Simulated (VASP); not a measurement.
Here is a VASP 6.6.1 calculation.

The input INCAR:

```
SYSTEM = K2S
PREC     = Accurate       ! precision mode
ENCUT    = 500            ! plane-wave cutoff, eV
EDIFF    = 1E-6           ! SCF threshold, eV
ISMEAR   = 0              ! smearing method
SIGMA    = 0.1            ! smearing width, eV
LREAL    = .False.        ! projectors in reciprocal space
LASPH    = .True.         ! aspherical terms in the spheres
NELM     = 120            ! most SCF steps
ALGO     = Normal         ! electronic algorithm
ISIF     = 2              ! what is computed and relaxed
LWAVE    = .False.        ! write WAVECAR
LCHARG   = .False.        ! write CHGCAR
GGA      = PE             ! functional
NBANDS   = 19             ! bands
GGA_COMPAT= .False.
```

File KPOINTS:

```
Automatic mesh
0
Gamma
  4 4 4
  0 0 0
```

File POSCAR:

```
K2S
1.0
    0.0000000000      4.0699834644      4.0699834644
    4.0699834644      0.0000000000      4.0699834644
    4.0699834644      4.0699834644      0.0000000000
K S
2 1
Direct
    0.2500000000      0.2500000000      0.2500000000
    0.7500000000      0.7500000000      0.7500000000
    0.0000000000      0.0000000000      0.0000000000
```

Potentials or basis: VASP PAW PBE potentials, release 64 (K_sv, S).

The run is started by

```bash
$ cat potpaw_PBE.64/K_sv/POTCAR potpaw_PBE.64/S/POTCAR > POTCAR
$ mpirun -np 1 vasp_std > vasp.out
```

Question: Estimate the band gap on the k mesh.

Answer: 1.70 eV (least direct gap 1.73 eV).

Question: What does it give for the pressure?

Answer: -2.7 GPa.

Caveat: the cell differs from its parent crystal (Te replaced by S, lengths x 0.964, strained). A k mesh can miss the band edges.

The PBE single point behind this (3 atoms in its input) took 25 s on one MPI rank of Intel Xeon Platinum 8259CL (Skylake/Cascade Lake). The host was shared, so the time is rough.
